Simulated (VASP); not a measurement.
# Zn15S16 (a cell with a defect) in VASP: single point with PBE

Aim: the single point of Zn15S16 (a cell with a defect) with PBE.

Program: VASP 6.6.1. These are calculated values, not measurements. Logs are shortened: lines on timing, memory, paths and dates and some standing lists are left out, and cuts for length are marked.

**1. The cell of the first run**

The cell holds a defect, 31 atoms: a = 7.645 Å, b = 7.645 Å, c = 12.520 Å, α = 90.00°, β = 90.00°, γ = 120.00°.

**2. Single point, PBE, collinear spin (atoms taken out, then relaxed in part)**

Input file INCAR:

```
SYSTEM = Zn15S16
  ALGO = Normal
  EDIFF = 1E-6
  ENCUT = 520
  GGA = PE
  ISIF = 2
  ISMEAR = -1
  ISPIN = 2
  LASPH = .True.
  LCHARG = .False.
  LORBIT = 11
  LREAL = Auto
  LUSENCCL = .False.
  LWAVE = .False.
  MAGMOM = 0 0 0 0 0 0 0 0 0 0 0 0 0 0 0 0.5 0 0 0 0 0 0 0 0 0 0 0 0.5 0 0.5 0.5
  NBANDS = 163
  NELECT = 277.0
  NELM = 150
  PREC = Accurate
  SIGMA = 0.01
```

Input file KPOINTS:

```
k-points
0
Gamma
  3 3 2
  0 0 0
```

Input file POSCAR:

```
Zn15S16
1.0
    7.6453999999      0.0000000000      0.0000000000
   -3.8227000000      6.6211106220      0.0000000000
    0.0000000000      0.0000000000     12.5200000000
Zn S
15 16
Direct
   -0.0076829183      0.4961585408     -0.0023021033
    0.5038414592      0.0076829183     -0.0023021033
    0.5038414592      0.4961585408     -0.0023021033
    0.0000000000      0.0000000000      0.5011475183
    0.0007396489      0.5003698244      0.5003724378
    0.4996301756     -0.0007396489      0.5003724378
    0.4996301756      0.5003698244      0.5003724378
    0.1603983539      0.3207967077      0.2463895008
    0.1603983539      0.8396016461      0.2463895008
    0.6666666667      0.3333333333      0.2468334769
    0.6792032923      0.8396016461      0.2463895008
    0.3337634271      0.1668817136      0.7565146977
    0.3333333333      0.6666666667      0.7524337926
    0.8331182864      0.1668817136      0.7565146977
    0.8331182864      0.6662365729      0.7565146977
    0.0000000000      0.0000000000      0.1784924476
    0.0016794377      0.5008397189      0.1870031248
    0.4991602811     -0.0016794377      0.1870031248
    0.4991602811      0.5008397189      0.1870031248
    0.0000000000      0.0000000000      0.6882255191
   -0.0003909356      0.4998045322      0.6874876930
    0.5001954678      0.0003909356      0.6874876930
    0.5001954678      0.4998045322      0.6874876930
    0.1666334051      0.3332668103      0.4371210551
    0.1666334051      0.8333665949      0.4371210551
    0.6666666667      0.3333333333      0.4368606184
    0.6667331897      0.8333665949      0.4371210551
    0.3272142961      0.1636071481      0.9396707244
    0.3333333333      0.6666666667      0.9392352359
    0.8363928519      0.1636071481      0.9396707244
    0.8363928519      0.6727857039      0.9396707244
```

Potentials or basis: VASP PAW PBE potentials, release 64 (Zn, S).

Launch:

```sh
> cat potpaw_PBE.64/Zn/POTCAR potpaw_PBE.64/S/POTCAR > POTCAR
> mpirun -np 1 vasp_std > vasp.out
```

OUTCAR:

```text
SYSTEM = Zn15S16
   EDIFF = 1E-6
   ENCUT = 520
   GGA = PE
   ISIF = 2
   ISMEAR = -1
   ISPIN = 2
   LASPH = .True.
   LORBIT = 11
   LREAL = Auto
   NELECT = 277.0
   NELM = 150
   PREC = Accurate

 ion  position               nearest neighbor table
   1  0.992  0.496  0.998-  30 2.32  31 2.32  17 2.37  29 2.37
   2  0.504  0.008  0.998-  30 2.32  28 2.32  18 2.37  29 2.37
   3  0.504  0.496  0.998-  31 2.32  28 2.32  19 2.37  29 2.37
   4  0.000  0.000  0.501-  20 2.34  25 2.35  27 2.35  24 2.35
   5  0.001  0.500  0.500-  21 2.34  24 2.34  25 2.34  26 2.35
   6  0.500  0.999  0.500-  22 2.34  27 2.34  25 2.34  26 2.35
   7  0.500  0.500  0.500-  23 2.34  24 2.34  27 2.34  26 2.35
   8  0.160  0.321  0.246-  16 2.29  19 2.36  17 2.36  24 2.39
   9  0.160  0.840  0.246-  16 2.29  18 2.36  17 2.36  25 2.39
  10  0.667  0.333  0.247-  17 2.34  18 2.34  19 2.34  26 2.38
  11  0.679  0.840  0.246-  16 2.29  19 2.36  18 2.36  27 2.39
  12  0.334  0.167  0.757-  28 2.29  23 2.37  22 2.37  20 2.37
  13  0.333  0.667  0.752-  29 2.34  21 2.35  22 2.35  23 2.35
  14  0.833  0.167  0.757-  30 2.29  22 2.37  21 2.37  20 2.37
  15  0.833  0.666  0.757-  31 2.29  23 2.37  21 2.37  20 2.37
  16  0.000  0.000  0.178-  11 2.29   8 2.29   9 2.29
  17  0.002  0.501  0.187-  10 2.34   9 2.36   8 2.36   1 2.37
  18  0.499  0.998  0.187-  10 2.34   9 2.36  11 2.36   2 2.37
  19  0.499  0.501  0.187-  10 2.34   8 2.36  11 2.36   3 2.37
  20  0.000  0.000  0.688-   4 2.34  12 2.37  15 2.37  14 2.37
  21  1.000  0.500  0.687-   5 2.34  13 2.35  14 2.37  15 2.37
  22  0.500  0.000  0.687-   6 2.34  13 2.35  14 2.37  12 2.37
  23  0.500  0.500  0.687-   7 2.34  13 2.35  15 2.37  12 2.37
  24  0.167  0.333  0.437-   5 2.34   7 2.34   4 2.35   8 2.39
  25  0.167  0.833  0.437-   6 2.34   5 2.34   4 2.35   9 2.39
  26  0.667  0.333  0.437-   5 2.35   6 2.35   7 2.35  10 2.38
  27  0.667  0.833  0.437-   6 2.34   7 2.34   4 2.35  11 2.39
  28  0.327  0.164  0.940-  12 2.29   3 2.32   2 2.32
  29  0.333  0.667  0.939-  13 2.34   1 2.37   2 2.37   3 2.37
  30  0.836  0.164  0.940-  14 2.29   2 2.32   1 2.32
  31  0.836  0.673  0.940-  15 2.29   3 2.32   1 2.32

  LATTYP: Found a hexagonal cell.
 ALAT       =     7.6453999999
 C/A-ratio  =     1.6375859994

  Lattice vectors:

 A1 = (   7.6453999999,   0.0000000000,   0.0000000000)
 A2 = (  -3.8227000000,   6.6211106220,   0.0000000000)
 A3 = (   0.0000000000,   0.0000000000,  12.5200000000)

Analysis of symmetry for initial positions (statically):
=====================================================================
 Subroutine PRICEL returns:
 Original cell was already a primitive cell.

 Routine SETGRP: Setting up the symmetry group for a
 hexagonal supercell.

 Subroutine GETGRP returns: Found  6 space group operations
 (whereof  6 operations were pure point group operations)
 out of a pool of 24 trial point group operations.

The static configuration has the point symmetry C_3v.

Analysis of symmetry for dynamics (positions and initial velocities):
=====================================================================
 Subroutine PRICEL returns:
 Original cell was already a primitive cell.

 Routine SETGRP: Setting up the symmetry group for a
 hexagonal supercell.

 Subroutine GETGRP returns: Found  6 space group operations
 (whereof  6 operations were pure point group operations)
 out of a pool of 24 trial point group operations.

The dynamic configuration has the point symmetry C_3v.

Analysis of structural, dynamic, and magnetic symmetry:
=====================================================================
 Subroutine PRICEL returns:
 Original cell was already a primitive cell.

 Routine SETGRP: Setting up the symmetry group for a
 hexagonal supercell.

 Subroutine GETGRP returns: Found  6 space group operations
 (whereof  6 operations were pure point group operations)
 out of a pool of 24 trial point group operations.

The overall configuration has the point symmetry C_3v.

 Subroutine INISYM returns: Found  6 space group operations
 (whereof  6 operations are pure point group operations),
[... 116 lines left out ...]
  0.333333  0.333333  0.500000      2.000000
   k-points           NKPTS =      6   k-points in BZ     NKDIM =      6   number of bands    NBANDS=    163
   number of dos      NEDOS =    301   number of ions     NIONS =     31
   total plane-waves  NPLWV = 345600
   dimension x,y,z NGX =    60 NGY =   60 NGZ =   96
   dimension x,y,z NGXF=   120 NGYF=  120 NGZF=  192
   ions per type =              15  16
   NGX,Y,Z   is equivalent  to a cutoff of  13.05, 13.05, 12.75 a.u.
   NGXF,Y,Z  is equivalent  to a cutoff of  26.09, 26.09, 25.49 a.u.
 SYSTEM =  Zn15S16
   PREC   = accura    normal or accurate (medium, high low for compatibility)
   ISTART =      0    job   : 0-new  1-cont  2-samecut
   ICHARG =      2    charge: 1-file 2-atom 10-const
   ISPIN  =      2    spin polarized calculation?
   LNONCOLLINEAR =      F non collinear calculations
   LSORBIT =      F    spin-orbit coupling
   LASPH  =      T    aspherical Exc in radial PAW
   ENCUT  =  520.0 eV  38.22 Ry    6.18 a.u.  14.22 14.22 23.28*2*pi/ulx,y,z
   NELM   =    150;   NELMIN=  2; NELMDL= -5     # of ELM steps
   EDIFF  = 0.1E-05   stopping-criterion for ELM
   LREAL  =      T    real-space projection
   EDIFFG = 0.1E-04   stopping-criterion for IOM
   NSW    =      0    number of steps for IOM
   IBRION =     -1    ionic relax: 0-MD 1-quasi-New 2-CG
   NFREE  =      0    steps in history (QN), initial steepest desc. (CG)
   ISIF   =      2    stress and relaxation
   ISYM   =      2    0-nonsym 1-usesym 2-fastsym
   POTIM  = 0.5000    time-step for ionic-motion
   TEBEG  =    0.0;   TEEND  =   0.0 temperature during run
   PSTRESS=    0.0 pullay stress
   NELECT =     277.0000    total number of electrons
   NUPDOWN=      -1.0000    fix difference up-down
   EMIN   =  10.00;   EMAX   =-10.00  energy-range for DOS
   EFERMI =   0.00;   METHOD = LEGACY
   ISMEAR =    -1;   SIGMA  =   0.01  broadening in eV -4-tet -1-fermi 0-gaus
   EFERMI_NEDOS =   21; number of points for ismear=-14 and -15
   IALGO  =     38    algorithm
   IMIX   =      4    mixing-type and parameters
     AMIX     =   0.40;   BMIX     =  1.00
     AMIX_MAG =   1.60;   BMIX_MAG =  1.00
  volume/ion in A,a.u.               =      20.44       137.97
  Fermi-wavevector in a.u.,A,eV,Ry     =   1.242385  2.347768 21.000880  1.543521
  Thomas-Fermi vector in A             =   2.376742
   LORBIT       =     11    0 simple, 1 ext, 2 COOP (PROOUT), +10 PAW based schemes
   GGA     = PE    functional components
   LHFCALC =     F    Hartree Fock is set to
   AEXX    =    0.0000 exact exchange contribution
   IVDW    =     0    specifies the selected vdW correction
   LEPSILON=     F    determine dielectric tensor
   LRPA    =     F    only Hartree local field effects (RPA)
 spin polarized calculation
  energy-cutoff  :      520.00
  volume of cell :      633.78
 maximum number of plane-waves:     17117
 NGX is ok and might be reduce to    60

 number of electron     277.0000102 magnetization       0.8134498

 Free energy of the ion-electron system (eV)
  ---------------------------------------------------
  ext. energy  EPLUGINS =         0.00000000
  ---------------------------------------------------
  free energy    TOTEN  =      -102.67261321 eV

  energy without entropy =     -102.67061481  energy(sigma->0) =     -102.67161401

 E-fermi :   1.9679     XC(G=0):  -9.4919

 val. band max:        1.9452387159   @ k =   0.0000   0.0000   0.0000
 cond. band min:       1.9737815471   @ k =   0.0000   0.0000   0.0000
 fundamental gap:      0.0285428312
 Fermi energy:         1.9678526837

 spin component 1

 k-point     1 :       0.0000    0.0000    0.0000
  band No.  band energies     occupation
      1     -11.2421      1.00000
      2     -10.8224      1.00000
      3     -10.7143      1.00000
      4     -10.3808      1.00000
      5     -10.3808      1.00000
      6     -10.3624      1.00000
[... 907 lines left out ...]
    149       6.9402      0.00000
    150       6.9558      0.00000
 Fermi energy:         1.9678526837

 spin component 2

 k-point     1 :       0.0000    0.0000    0.0000
  band No.  band energies     occupation
      1     -11.2291      1.00000
      2     -10.8102      1.00000
      3     -10.6808      1.00000
      4     -10.3713      1.00000
      5     -10.3713      1.00000
      6     -10.3537      1.00000
[... 907 lines left out ...]
    149       6.9460      0.00000
    150       6.9598      0.00000
 [bands above 150 left out]

------------------------ aborting loop because EDIFF is reached ----------------------------------------

  FORCE on cell =-STRESS in cart. coord.  units (eV):
  Direction    XX          YY          ZZ          XY          YZ          ZX
  --------------------------------------------------------------------------------------
  -------------------------------------------------------------------------------------
  Total        9.3987532      9.3987532     11.0250548     -0.0000000      0.0000000      0.0000000
  in kB       23.7599455     23.7599455     27.8712183     -0.0000000      0.0000000      0.0000000
  external PRESSURE =      25.1303698 kB  Pullay stress =       0.0000000 kB

 VOLUME and BASIS-vectors are now :
 -----------------------------------------------------------------------------
  energy-cutoff  :      520.00
  volume of cell :      633.78
      direct lattice vectors                 reciprocal lattice vectors
     7.645400000  0.000000000  0.000000000     0.130797604  0.075516032 -0.000000000
    -3.822700000  6.621110622  0.000000000     0.000000000  0.151032064  0.000000000
     0.000000000  0.000000000 12.520000000     0.000000000 -0.000000000  0.079872204

 POSITION                                       TOTAL-FORCE (eV/Angst)
 -----------------------------------------------------------------------------------
      5.69000      3.28512     12.49118        -0.006973     -0.004026     -0.011016
      3.82270      0.05087     12.49118        -0.000000      0.008052     -0.011016
      1.95540      3.28512     12.49118         0.006973     -0.004026     -0.011016
      0.00000      0.00000      6.27437         0.000000      0.000000      0.013152
     -1.90711      3.31300      6.26466         0.000425      0.000245      0.001190
      0.00000      6.61621      6.26466         0.000000     -0.000490      0.001190
[... 23 lines left out ...]
      5.76914      1.08326     11.76468         0.019287     -0.011135      0.004620
      3.82270      4.45459     11.76468        -0.000000      0.022271      0.004620
 -----------------------------------------------------------------------------------
    total drift:                                0.000010     -0.000004      0.004494

  FREE ENERGIE OF THE ION-ELECTRON SYSTEM (eV)
  ---------------------------------------------------
  free  energy   TOTEN  =      -102.6726132076 eV

  energy  without entropy=     -102.6706148063  energy(sigma->0) =     -102.67161401

 total charge

# of ion       s       p       d       tot
------------------------------------------
    1        0.525   0.474   9.793  10.792
    2        0.525   0.474   9.793  10.792
    3        0.525   0.474   9.793  10.792
    4        0.520   0.474   9.800  10.795
    5        0.521   0.476   9.801  10.797
    6        0.521   0.476   9.801  10.797
[... 23 lines left out ...]
   30        1.336   2.377   0.000   3.713
   31        1.336   2.377   0.000   3.713
--------------------------------------------------
tot         28.994  45.856 146.964 221.814

 magnetization (x)

# of ion       s       p       d       tot
------------------------------------------
    1       -0.003   0.002   0.012   0.011
    2       -0.003   0.002   0.012   0.011
    3       -0.003   0.002   0.012   0.011
    4       -0.000  -0.000   0.001   0.000
    5       -0.000  -0.000   0.000   0.000
    6       -0.000  -0.000   0.000   0.000
[... 23 lines left out ...]
   30        0.005   0.134   0.000   0.139
   31        0.005   0.134   0.000   0.139
--------------------------------------------------
tot          0.002   0.499   0.060   0.561
```

It took 2.1 min on 1 × NVIDIA H100 80GB with 1 thread of Intel Xeon 8481C, shared host; peak memory 2 GiB.

Results:

| Property | Result |
| --- | --- |
| Free energy | -102.6726 eV |
| Largest force | 0.023 eV/Å |
| Net moment | 0.81 μB per cell |
| Site moments | Zn +0.01, +0.00 (each value once); S +0.01, +0.00, +0.14, +0.02 (each value once) μB |
| Valence electrons inside the program's atomic spheres | Zn 10.79, 10.80 (each value once); S 3.74, 3.75, 3.76, 3.71 (each value once) |

Forces in eV/Å, atoms in the order of the input:
```
Zn  -0.007 -0.004 -0.011
Zn   0.000  0.008 -0.011
Zn   0.007 -0.004 -0.011
Zn   0.000  0.000  0.013
Zn   0.000  0.000  0.001
Zn   0.000  0.000  0.001
Zn   0.000  0.000  0.001
Zn   0.000 -0.006  0.009
Zn  -0.005  0.003  0.009
Zn   0.000  0.000 -0.003
Zn   0.005  0.003  0.009
Zn   0.005  0.003 -0.001
Zn   0.000  0.000  0.003
Zn  -0.005  0.003 -0.001
Zn   0.000 -0.006 -0.001
S    0.000  0.000 -0.019
S    0.000  0.000  0.007
S    0.000  0.000  0.007
S    0.000  0.000  0.007
S    0.000  0.000 -0.011
S   -0.004 -0.002  0.002
S    0.000  0.005  0.002
S    0.004 -0.002  0.002
S    0.000 -0.004 -0.007
S   -0.003  0.002 -0.007
S    0.000  0.000  0.002
S    0.003  0.002 -0.007
S   -0.019 -0.011  0.005
S    0.000  0.000  0.000
S    0.019 -0.011  0.005
S    0.000  0.022  0.005
```

Caveat: the cell carries a net charge on a neutralising background, which shifts energy and pressure; the cell differs from its parent crystal (atoms taken out, then relaxed in part); the cell is charged against a uniform background, so pressure and absolute levels hang on convention.
